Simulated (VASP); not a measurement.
Wanted: the native input for a VASP 6.6.1 run.

- Task: relaxation of cell and atoms
- Functional: PBE
- Potentials or basis: VASP PAW PBE potentials, release 64 (Sn_d, W_sv)
- Cutoff: 500 eV
- k mesh: 6 × 6 × 6
- Occupations: gaussian, width 0.02 eV
- Spin: no spin polarisation
- Dipole correction: no
- Further INCAR settings: ALGO = Normal; EDIFF = 1e-07; IBRION = 2; EDIFFG = -0.01; NSW = 100; ISIF = 3

The structure of Sn3W lies in POSCAR:

```
Sn3W
1.0
    3.7327141778      2.1550835354      3.0511914687
   -3.7327141778      2.1550835354      3.0511914687
    0.0000000000     -4.3101670707      3.0511914687
Sn W
3 1
Direct
    0.0000000000      0.5000000000      0.0000000000
    0.5000000000      0.0000000000      0.0000000000
    0.0000000000      0.0000000000      0.5000000000
    0.0000000000      0.0000000000      0.0000000000
```

The cell was generated, and may not be a known phase.

The input as run:

INCAR

```
PREC = Accurate
ENCUT = 500
EDIFF = 1E-7
ISMEAR = 0
SIGMA = 0.02
LREAL = False
LASPH = True
NELM = 120
ALGO = Normal
ISIF = 3
LWAVE = False
LCHARG = False
GGA = PE
IBRION = 2
NSW = 100
EDIFFG = -0.01
GGA_COMPAT = False
NELMIN = 4
```

KPOINTS

```
regular mesh
0
Gamma
  6 6 6
```

Potentials or basis: VASP PAW PBE potentials, release 64 (Sn_d, W_sv).

Run with:

```bash
$ cat potpaw_PBE.64/Sn_d/POTCAR potpaw_PBE.64/W_sv/POTCAR > POTCAR
$ mpirun -np 1 vasp_std > vasp.out
```

Results of the run:

```yaml
Pressure_after_relaxing: 0.0 GPa
Band_gap_on_the_k_mesh: 0.43 eV
```

Caveat: spin-orbit coupling is left out, which moves the levels of the heavy elements.

Run time: 3.4 min on 1 thread of Oxide Virtual Turin-like Processor, on a shared host, peak memory 0.27 GiB.
